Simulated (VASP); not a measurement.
# Pb (Fm-3m) in VASP: further runs

Pb is run at these levels: revPBE+D3(BJ); tasks: single point, relaxation of cell and atoms.

All numbers are computed with VASP 6.6.1; they aren't measurements. Logs are shortened: lines on timing, memory, paths and dates and some standing lists are left out, and cuts for length are marked.

**1. The cell of the first run**

Symmetry: Fm-3m, No. 225, cubic system. Conventional cell: a = 4.930 Å, b = 4.930 Å, c = 4.930 Å, α = 90.00°, β = 90.00°, γ = 90.00°. Pb (site symmetry m-3m) has 12 Pb at 3.49 Å within 4.6 Å.

**2. Single point, revPBE+D3(BJ)**

Contents of INCAR:

```
SYSTEM = Pb
PREC = Accurate
ENCUT = 500
EDIFF = 1E-6
ISMEAR = 0
SIGMA = 0.1
LREAL = .FALSE.
LASPH = .TRUE.
NELM = 120
ALGO = Normal
ISIF = 2
LWAVE = .FALSE.
LCHARG = .TRUE.
GGA = RE
IVDW = 12
LELF = .TRUE.
LVHAR = .TRUE.
NBANDS = 13
GGA_COMPAT = .FALSE.
```

Contents of KPOINTS:

```
regular mesh
0
G
  6 6 6
  0 0 0
```

Contents of POSCAR:

```
Pb
1.0
    0.0000000000      2.4650000000      2.4650000000
    2.4650000000      0.0000000000      2.4650000000
    2.4650000000      2.4650000000      0.0000000000
Pb
1
Direct
    0.0000000000      0.0000000000      0.0000000000
```

Potentials or basis: VASP PAW PBE potentials, release 64 (Pb_d).

Run with:

```console
$ cat potpaw_PBE.64/Pb_d/POTCAR > POTCAR
$ mpirun -np 1 vasp_std > vasp.out
```

OUTCAR:

```text
SYSTEM = Pb
   PREC = Accurate
   ENCUT = 500
   EDIFF = 1E-6
   ISMEAR = 0
   LREAL = .FALSE.
   LASPH = .TRUE.
   NELM = 120
   ISIF = 2
   GGA = RE
   IVDW = 12
 IVDW          = 12

 ion  position               nearest neighbor table
   1  0.000  0.000  0.000-

  LATTYP: Found a face centered cubic cell.
 ALAT       =     4.9300000000

  Lattice vectors:

 A1 = (   0.0000000000,   2.4650000000,   2.4650000000)
 A2 = (   2.4650000000,   0.0000000000,   2.4650000000)
 A3 = (   2.4650000000,   2.4650000000,   0.0000000000)

Analysis of symmetry for initial positions (statically):
=====================================================================
 Subroutine PRICEL returns:
 Original cell was already a primitive cell.

 Routine SETGRP: Setting up the symmetry group for a
 face centered cubic supercell.

 Subroutine GETGRP returns: Found 48 space group operations
 (whereof 48 operations were pure point group operations)
 out of a pool of 48 trial point group operations.

The static configuration has the point symmetry O_h .

Analysis of symmetry for dynamics (positions and initial velocities):
=====================================================================
 Subroutine PRICEL returns:
 Original cell was already a primitive cell.

 Routine SETGRP: Setting up the symmetry group for a
 face centered cubic supercell.

 Subroutine GETGRP returns: Found 48 space group operations
 (whereof 48 operations were pure point group operations)
 out of a pool of 48 trial point group operations.

The dynamic configuration has the point symmetry O_h .

 Subroutine INISYM returns: Found 48 space group operations
 (whereof 48 operations are pure point group operations),
 and found     1 'primitive' translations

----------------------------------------------------------------------------------------

                                     Primitive cell

  volume of cell :      29.9558

  direct lattice vectors                    reciprocal lattice vectors
     0.000000000  2.465000000  2.465000000    -0.202839757  0.202839757  0.202839757
     2.465000000  0.000000000  2.465000000     0.202839757 -0.202839757  0.202839757
     2.465000000  2.465000000  0.000000000     0.202839757  0.202839757 -0.202839757

  length of vectors
     3.486036431  3.486036431  3.486036431     0.351328764  0.351328764  0.351328764

  position of ions in fractional coordinates (direct lattice)
     0.000000000  0.000000000  0.000000000

  ion indices of the primitive-cell ions
   primitive index   ion index
                 1           1

----------------------------------------------------------------------------------------

 KPOINTS: regular mesh

Automatic generation of k-mesh.
 Grid dimensions read from file:
 generate k-points for:    6    6    6

 Generating k-lattice:

  Cartesian coordinates                     Fractional coordinates (reciprocal lattice)
    -0.033806626  0.033806626  0.033806626     0.166666667  0.000000000  0.000000000
     0.033806626 -0.033806626  0.033806626     0.000000000  0.166666667  0.000000000
     0.033806626  0.033806626 -0.033806626     0.000000000  0.000000000  0.166666667

  Length of vectors
     0.058554794  0.058554794  0.058554794

  Shift w.r.t. Gamma in fractional coordinates (k-lattice)
     0.000000000  0.000000000  0.000000000

 Subroutine IBZKPT returns following result:
 ===========================================

 Found     16 irreducible k-points:

 Following reciprocal coordinates:
            Coordinates               Weight
  0.000000  0.000000  0.000000      1.000000
  0.166667  0.000000  0.000000      8.000000
  0.333333  0.000000  0.000000      8.000000
  0.500000  0.000000  0.000000      4.000000
  0.166667  0.166667  0.000000      6.000000
  0.333333  0.166667  0.000000     24.000000
[... 8 lines left out ...]
 -0.333333  0.333333  0.166667     24.000000
 -0.333333  0.500000  0.166667     12.000000
   k-points           NKPTS =     16   k-points in BZ     NKDIM =     16   number of bands    NBANDS=     13
   number of dos      NEDOS =    301   number of ions     NIONS =      1
   total plane-waves  NPLWV =  21952
   dimension x,y,z NGX =    28 NGY =   28 NGZ =   28
   dimension x,y,z NGXF=    56 NGYF=   56 NGZF=   56
   ions per type =               1
   NGX,Y,Z   is equivalent  to a cutoff of  13.35, 13.35, 13.35 a.u.
   NGXF,Y,Z  is equivalent  to a cutoff of  26.71, 26.71, 26.71 a.u.
 SYSTEM =  Pb
   PREC   = accura    normal or accurate (medium, high low for compatibility)
   ISTART =      0    job   : 0-new  1-cont  2-samecut
   ICHARG =      2    charge: 1-file 2-atom 10-const
   ISPIN  =      1    spin polarized calculation?
   LNONCOLLINEAR =      F non collinear calculations
   LSORBIT =      F    spin-orbit coupling
   LASPH  =      T    aspherical Exc in radial PAW
   ENCUT  =  500.0 eV  36.75 Ry    6.06 a.u.   6.36  6.36  6.36*2*pi/ulx,y,z
   NELM   =    120;   NELMIN=  2; NELMDL= -5     # of ELM steps
   EDIFF  = 0.1E-05   stopping-criterion for ELM
   LREAL  =      F    real-space projection
   EDIFFG = 0.1E-04   stopping-criterion for IOM
   NSW    =      0    number of steps for IOM
   IBRION =     -1    ionic relax: 0-MD 1-quasi-New 2-CG
   NFREE  =      0    steps in history (QN), initial steepest desc. (CG)
   ISIF   =      2    stress and relaxation
   ISYM   =      2    0-nonsym 1-usesym 2-fastsym
   POTIM  = 0.5000    time-step for ionic-motion
   TEBEG  =    0.0;   TEEND  =   0.0 temperature during run
   PSTRESS=    0.0 pullay stress
   NELECT =      14.0000    total number of electrons
   NUPDOWN=      -1.0000    fix difference up-down
   EMIN   =  10.00;   EMAX   =-10.00  energy-range for DOS
   EFERMI =   0.00;   METHOD = LEGACY
   ISMEAR =     0;   SIGMA  =   0.10  broadening in eV -4-tet -1-fermi 0-gaus
   EFERMI_NEDOS =   21; number of points for ismear=-14 and -15
   IALGO  =     38    algorithm
   IMIX   =      4    mixing-type and parameters
     AMIX     =   0.40;   BMIX     =  1.00
     AMIX_MAG =   1.60;   BMIX_MAG =  1.00
  volume/ion in A,a.u.               =      29.96       202.15
  Fermi-wavevector in a.u.,A,eV,Ry     =   1.270449  2.400801 21.960358  1.614041
  Thomas-Fermi vector in A             =   2.403436
   LORBIT       =      0    0 simple, 1 ext, 2 COOP (PROOUT), +10 PAW based schemes
   GGA     = RE    functional components
   LHFCALC =     F    Hartree Fock is set to
   AEXX    =    0.0000 exact exchange contribution
   IVDW    =    12    specifies the selected vdW correction
   LEPSILON=     F    determine dielectric tensor
   LRPA    =     F    only Hartree local field effects (RPA)
 non-spin polarized calculation
 Gauss-broadening in eV      SIGMA  =   0.10
  energy-cutoff  :      500.00
  volume of cell :       29.96
 maximum number of plane-waves:       778
 NGX is ok and might be reduce to    28

 number of electron      13.9999999 magnetization

 Free energy of the ion-electron system (eV)
  ---------------------------------------------------
  ext. energy  EPLUGINS =         0.00000000
  ---------------------------------------------------
  free energy    TOTEN  =        -3.10721111 eV

  energy without entropy =       -3.10255309  energy(sigma->0) =       -3.10488210

 E-fermi :   7.6728     XC(G=0): -10.1622

 val. band max:        7.5321022588   @ k =   0.3333   0.3333   0.0000
 cond. band min:       7.7458647801   @ k =   0.3333   0.1667   0.0000
 fundamental gap:      0.2137625212
 Fermi energy:         7.6727907975

 k-point     1 :       0.0000    0.0000    0.0000
  band No.  band energies     occupation
      1      -9.5913      2.00000
      2      -9.5913      2.00000
      3      -9.5913      2.00000
      4      -9.4513      2.00000
      5      -9.4513      2.00000
      6      -4.3088      2.00000
      7      15.0562      0.00000
      8      15.0562      0.00000
      9      15.0562      0.00000
     10      17.2599      0.00000
     11      19.0141      0.00000
     12      20.0819      0.00000
     13      20.0819      0.00000

 k-point     2 :       0.1667    0.0000    0.0000
  band No.  band energies     occupation
      1      -9.5940      2.00000
      2      -9.5613      2.00000
      3      -9.5613      2.00000
      4      -9.4453      2.00000
      5      -9.4453      2.00000
      6      -3.7661      2.00000
      7      10.8804      0.00000
      8      14.4791      0.00000
      9      14.4791      0.00000
     10      16.7080      0.00000
     11      20.1746      0.00000
     12      20.7504      0.00000
     13      20.7509      0.00000

 k-point     3 :       0.3333    0.0000    0.0000
  band No.  band energies     occupation
      1      -9.6102      2.00000
      2      -9.5666      2.00000
      3      -9.5666      2.00000
      4      -9.3652      2.00000
      5      -9.3652      2.00000
      6      -2.1838      2.00000
      7       5.9818      2.00000
      8      13.5772      0.00000
      9      13.5772      0.00000
     10      16.4853      0.00000
     11      18.1275      0.00000
     12      19.3003      0.00000
     13      19.3003      0.00000
[... 177 lines left out ...]
 k-point    15 :      -0.3333    0.3333    0.1667
  band No.  band energies     occupation
      1      -9.5990      2.00000
      2      -9.5544      2.00000
      3      -9.4605      2.00000
      4      -9.4218      2.00000
      5      -9.3074      2.00000
      6       0.3943      2.00000
      7       4.8614      2.00000
      8       7.5270      1.96078
      9       9.5592      0.00000
     10      16.9797      0.00000
     11      18.9297      0.00000
     12      21.8003      0.00000
     13      21.8648      0.00000

 k-point    16 :      -0.3333    0.5000    0.1667
  band No.  band energies     occupation
      1      -9.6482      2.00000
      2      -9.6124      2.00000
      3      -9.4050      2.00000
      4      -9.3776      2.00000
      5      -9.2727      2.00000
      6       0.9201      2.00000
      7       5.0866      2.00000
      8       7.4433      1.99883
      9       8.1033      0.00000
     10      16.3966      0.00000
     11      17.2513      0.00000
     12      22.4043      0.00000
     13      22.8374      0.00000

------------------------ aborting loop because EDIFF is reached ----------------------------------------

 Edisp (eV)   -0.74409

 E8    (eV) :    -0.5543

  FORCE on cell =-STRESS in cart. coord.  units (eV):
  Direction    XX          YY          ZZ          XY          YZ          ZX
  --------------------------------------------------------------------------------------
  -------------------------------------------------------------------------------------
  Total       0.18394     0.18394     0.18394    -0.00000    -0.00000     0.00000
  in kB       9.83814     9.83814     9.83814    -0.00000    -0.00000     0.00000
  external pressure =        9.84 kB  Pullay stress =        0.00 kB

 VOLUME and BASIS-vectors are now :
 -----------------------------------------------------------------------------
  energy-cutoff  :      500.00
  volume of cell :       29.96
      direct lattice vectors                 reciprocal lattice vectors
     0.000000000  2.465000000  2.465000000    -0.202839757  0.202839757  0.202839757
     2.465000000  0.000000000  2.465000000     0.202839757 -0.202839757  0.202839757
     2.465000000  2.465000000  0.000000000     0.202839757  0.202839757 -0.202839757

 POSITION                                       TOTAL-FORCE (eV/Angst)
 -----------------------------------------------------------------------------------
      0.00000      0.00000      0.00000         0.000000      0.000000      0.000000
 -----------------------------------------------------------------------------------
    total drift:                               -0.000000     -0.000000     -0.000000

  FREE ENERGIE OF THE ION-ELECTRON SYSTEM (eV)
  ---------------------------------------------------
  free  energy   TOTEN  =        -3.8513053122 eV

  energy  without entropy=       -3.8466472939  energy(sigma->0) =       -3.84897630
```

Run time: 6.9 s. Hardware: 1 thread of Intel Xeon 8481C, shared host; peak memory 0.16 GiB.

What came out:

```yaml
Free_energy: -3.8513 eV
Pressure: 1.0 GPa
Band_gap_on_the_k_mesh: zero (bands 7 and 8 overlap by 9.11 eV)
Dispersion_energy_per_atom: -0.744 eV
```

Caveat: the k points lie up to 0.37 Å⁻¹ apart, too coarse for converged energies and pressures of a metal; the PAW data sets were made with another functional, which shifts forces and pressure a little; spin-orbit coupling is left out, which moves the levels of the heavy elements.

**3. Relaxation of cell and atoms, revPBE+D3(BJ)**

Contents of INCAR:

```
SYSTEM = Pb
ALGO     = Normal         ! electronic algorithm
EDIFF    = 1E-7           ! SCF threshold, eV
EDIFFG   = -0.002         ! ionic threshold
ENCUT    = 500            ! plane-wave cutoff, eV
GGA      = RE             ! functional
GGA_COMPAT= .False.      
IBRION   = 2              ! ionic algorithm
ISIF     = 3              ! what is computed and relaxed
ISMEAR   = 0              ! smearing method
IVDW     = 12             ! dispersion correction
LASPH    = .True.         ! aspherical terms in the spheres
LCHARG   = .False.        ! write CHGCAR
LREAL    = .False.        ! projectors in reciprocal space
LWAVE    = .False.        ! write WAVECAR
NELM     = 120            ! most SCF steps
NELMIN   = 4            
NSW      = 100            ! ionic steps
PREC     = Accurate       ! precision mode
SIGMA    = 0.1            ! smearing width, eV
```

Contents of KPOINTS:

```
k-points
0
Gamma
  14 14 14
  0 0 0
```

POSCAR is that of step 2.

Potentials or basis: VASP PAW PBE potentials, release 64 (Pb_d).

Run with:

```console
$ cat potpaw_PBE.64/Pb_d/POTCAR > POTCAR
$ mpirun -np 1 vasp_std > vasp.out
```

It took 1.7 min on 1 thread of Intel Xeon 8481C, shared host; peak memory 0.19 GiB.

It converged, with:

- Free energy: -3.9576 eV
- Relaxed volume: 30.02 Å³/atom
- Relaxed cell: a = 3.488 Å, b = 3.488 Å, c = 3.488 Å, α = 60.00°, β = 60.00°, γ = 60.00°
- Space group after relaxing (to 0.1 Å): Fm-3m (No. 225)
- Energy gained by relaxing: 0.0 meV/atom
- Ionic steps: 3
- Pressure after relaxing: 0.0 GPa
- Band gap on the k mesh: zero (bands 7 and 8 overlap by 9.10 eV)
- Dispersion energy per atom: -0.743 eV

Final structure:
```xyz
1
Lattice="0.0000 2.4667 2.4667 2.4667 0.0000 2.4667 2.4667 2.4667 0.0000" Properties=species:S:1:pos:R:3 pbc="T T T"
Pb    0.0000    0.0000    0.0000
```

Levels at points of the mesh, in eV from the Fermi level:
```csv
k point,band 5,band 6,band 7,band 8,band 9,band 10
"(0.00, 0.00, 0.00)",-17.03,-11.87,7.47,7.47,7.47,9.69
"(0.50, 0.00, 0.00)",-16.90,-8.18,-4.30,5.61,5.61,9.18
"(0.50, 0.50, 0.00)",-16.86,-6.74,-3.36,2.02,2.02,5.34
```

Caveat: the PAW data sets were made with another functional, which shifts forces and pressure a little; spin-orbit coupling is left out, which moves the levels of the heavy elements.

The gap in the log of VASP goes by the Fermi energy; the results here count the filled bands.